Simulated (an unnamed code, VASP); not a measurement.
**Two plane-wave programs on W**

```xyz
1
Lattice="-0.9735 1.6975 1.6975 1.6975 -0.9735 1.6975 1.6975 1.6975 -0.9735" Properties=species:S:1:pos:R:3 pbc="T T T"
W     0.0000    0.0000    0.0000
```

Alike in both runs: task single point; functional LDA; k mesh 22 × 22 × 22; occupations gaussian, width 0.15 eV; no spin polarisation.

|  | VASP | unnamed code |
| --- | --- | --- |
| version | VASP 6.6.1 | unnamed code |
| potentials or method | VASP PAW LDA potentials, release 64 (W_sv) | scalar-relativistic, plane waves, PAW |
| plane-wave cutoff (eV) | 520 | 420 |
| valence electrons in the cell | 14 | 14 |

|  | VASP | unnamed code | unnamed code less VASP |
| --- | --- | --- | --- |
| gap on the k mesh at the Fermi level (eV) | none | none | - |
| pressure (GPa) | 2.3 | 0.7 | -1.60 |
| traceless stress, the component that is largest in VASP (GPa) | -6.41 | -6.33 | +0.086 |

The unnamed code warns that its potentials were made for another functional, while VASP's fit it. LDA's correlation is that of Perdew and Zunger in VASP and of Perdew and Wang (1992) in the unnamed code. A gap of «none» marks a metal or a gap that the smearing closes.

Spin-orbit coupling is off throughout.

Cost of the runs:

|  | VASP | unnamed code |
| --- | --- | --- |
| wall time | not given | 19 s |
| run on | 1 core | 1 thread |
| processor | Intel Xeon 6975P-C | Arm Neoverse V1 |
| launch command | `mpirun -np 1 vasp_std > vasp.out` | `dft run input.yaml --threads 1 --pin off --max-ram 2048MiB --backend cpu --events-out ev --progress --plain --runs-dir out` |

Each time is that of a single run on a shared host, so it is rough. A time includes anything else that the run computed. The unnamed code was a development build. These times show the scale of the cost.
